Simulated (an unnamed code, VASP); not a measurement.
ZrB2 in VASP and in the unnamed code

File POSCAR:

```
ZrB2
1.0
    3.1700000000      0.0000000000      0.0000000000
   -1.5850000000      2.7453005300      0.0000000000
    0.0000000000      0.0000000000      3.5330000000
Zr B
1 2
Direct
    0.0000000000      0.0000000000      0.0000000000
    0.2066666666      0.6033333334      0.5000000000
    0.7933333334      0.3966666666      0.5000000000
```

File INCAR.step1:

```
  PREC = Accurate
  ENCUT = 460
  ISMEAR = -1
  SIGMA = 0.05
  LREAL = F
  LASPH = T
  NELM = 120
  NBANDS = 16
  GGA = PE
  ALGO = Normal
  EDIFF = 1E-5
  LWAVE = T
  LCHARG = F
  GGA_COMPAT = F
```

The input INCAR.step2:

```
  PREC = Accurate
  ENCUT = 460
  EDIFF = 1E-8
  ISMEAR = -1
  SIGMA = 0.05
  LREAL = F
  LASPH = T
  NELM = 120
  ALGO = Normal
  ISIF = 2
  LWAVE = F
  LCHARG = F
  METAGGA = R2SCAN
  LMIXTAU = T
  LEFG = T
  NBANDS = 16
  ISTART = 1
  GGA_COMPAT = F
```

KPOINTS

```
regular mesh
0
Gamma
  10 10 8
```

Input for the unnamed code:

```yaml
crystal:
  lattice:
    - [3.17, 0.0, 0.0]
    - [-1.585, 2.74530053, 0.0]
    - [0.0, 0.0, 3.533]
  atoms:
    - { symbol: Zr, position: [0.0, 0.0, 0.0] }
    - { symbol: B, position: [0.2066666666, 0.6033333334, 0.5] }
    - { symbol: B, position: [0.7933333334, 0.3966666666, 0.5] }
kpoints:
  mp_grid: { grid: [10, 10, 8] }
scf:
  occupations: { method: fermi_dirac, width: 0.05 }
hamiltonian:
  xc: r2scan
  pseudopotentials: { kind: paw }
output:
  forces: true
  stress: true
  eigenvalues: true
  efg: { contact_densities: true }
  populations: true
```

Change from the starting cell: shortest bond scaled by 0.62, PAW files.

Alike in both runs: task electric field gradients; functional r2SCAN; k mesh 10 × 10 × 8; occupations fermi-dirac, width 0.05 eV; no spin polarisation.

|  | VASP | unnamed code |
| --- | --- | --- |
| version | VASP 6.6.1 | unnamed code |
| potentials or method | VASP PAW PBE potentials, release 64 (Zr_sv, B) | PAW with the unnamed code's default frozen-core files, scalar-relativistic |
| plane-wave cutoff (eV) | 460 | 500 |
| valence electrons in the cell | 18 | 18 |

```tsv
	VASP	unnamed code	unnamed code less VASP
rms of the force components (eV/Å)	16.231	15.896	-0.3356
size of Vzz on the site where it differs most (V/Å²)	4.8	3.2	-1.68
```

VASP's potentials were made for PBE, not for r2SCAN. Atom by atom the forces differ by 0.336 eV/Å (rms over components). The functional is the same, so the differences come from potentials, cutoffs and numerics.

Noted on VASP's run: the cell as given lies far from equilibrium.

Run times:

|  | VASP | unnamed code |
| --- | --- | --- |
| wall time | not given | 13 s |
| run on | 1 core | 1 thread |
| processor | Intel Xeon 6975P-C (Granite Rapids) | Arm Neoverse V1 |
| launch command | `mpirun -np 1 vasp_std > vasp.out` | `dft run input.yaml --threads 1 --pin off --max-ram 3072MiB --backend cpu --events-out ev --progress --plain --runs-dir out` |

Each time is that of a single run on a host shared with other jobs, which can slow it. A time includes anything else that the run computed. The unnamed code was a development build. These times show the scale of the cost.
